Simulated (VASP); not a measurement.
Write the native input for VASP 6.6.1 that does the following.

```yaml
Task: single point
Functional: PBE
Potentials_or_basis: VASP PAW PBE potentials, release 64 (Cd, N, Pt)
Cutoff: 520 eV
k_mesh: 4 × 3 × 3
Occupations: methfessel-paxton, width 0.15 eV
Spin: no spin polarisation
Dipole_correction: no
Further_INCAR_settings: ALGO = Normal; EDIFF = 1e-06; NBANDS = 29
```

The structure of CdPt2N2 lies in POSCAR:

```
CdPt2N2
1.0
   -3.6352910000     -0.0182680000      0.0649590000
   -0.0862100000     -3.6470270000      3.7176190000
   -0.0479660000      3.7614280000      3.8335690000
Cd N Pt
1 2 2
Direct
    0.0120628933      0.9874546685      0.9758246608
    0.0676394776      0.7246149543      0.2411658393
    0.0514128414      0.2770063205      0.7271118149
    0.5046340006      0.2058556999      0.2128119825
    0.4892130395      0.7580491149      0.7767966137
```

The input as run:

INCAR

```
SYSTEM = CdPt2N2
PREC = Accurate
ENCUT = 520
EDIFF = 1E-6
ISMEAR = 1
SIGMA = 0.15
LREAL = .False.
LASPH = .True.
NELM = 100
ALGO = Normal
ISIF = 2
LWAVE = .False.
LCHARG = .False.
GGA = PE
NBANDS = 29
```

KPOINTS

```
Automatic mesh
0
Gamma
  4 3 3
  0 0 0
```

Potentials or basis: VASP PAW PBE potentials, release 64 (Cd, N, Pt).

Launch:

```sh
$ cat potpaw_PBE.64/Cd/POTCAR potpaw_PBE.64/N/POTCAR potpaw_PBE.64/Pt/POTCAR > POTCAR
$ mpirun -np 1 vasp_std > vasp.out
```

Results of the run:

- Pressure: 3.2 GPa
- Largest force: 5.324 eV/Å
- Band gap on the k mesh: zero (bands 21 and 22 overlap by 0.73 eV)

Caveat: the k points lie up to 0.43 Å⁻¹ apart, too coarse for converged energies and pressures of a metal; spin-orbit coupling is left out, which moves the levels of the heavy elements; forces of over 1 eV/Å act on the atoms, so gaps and moduli don't describe the material at rest.

Run time: 34 s on 1 thread of Intel(R) Xeon(R) Platinum 8488C (Sapphire Rapids), with other jobs on the host, peak memory 0.23 GiB.
